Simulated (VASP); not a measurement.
**K3Re: single point with PBE**

The system is K3Re.

```xyz
4
Lattice="0.0000 4.4890 4.4890 4.4890 0.0000 4.4890 4.4890 4.4890 0.0000" Properties=species:S:1:pos:R:3 pbc="T T T"
K     6.7336    6.7336    6.7336
K     2.2445    2.2445    2.2445
K     4.4890    4.4890    4.4890
Re    0.0000    0.0000    0.0000
```

```json
{
  "Program": "VASP 6.6.1",
  "Task": "single point",
  "Functional": "PBE",
  "Potentials or basis": "VASP PAW PBE potentials, release 64 (K_sv, Re)",
  "Cutoff": "600 eV",
  "k mesh": "5 × 5 × 5",
  "Occupations": "methfessel-paxton, width 0.15 eV",
  "Spin": "no spin polarisation",
  "Dipole correction": "no",
  "Further INCAR settings": "ALGO = Normal; EDIFF = 1e-06; NBANDS = 25"
}
```

* Pressure: -1.6 GPa
* Band gap on the k mesh: zero (bands 17 and 18 overlap by 0.11 eV)

Levels at points of the mesh, in eV from the Fermi level:
```csv
k point,band 14,band 15,band 16,band 17,band 18,band 19,band 20,band 21
"(0.00, 0.00, 0.00)",-0.14,-0.14,-0.08,-0.08,-0.08,1.92,1.92,1.92
```

It took 2.2 min on 1 thread of Intel(R) Xeon(R) Processor (Emerald Rapids) (shared host), peak memory 0.4 GiB.

Caveat: spin-orbit coupling is left out, which moves the levels of the heavy elements.
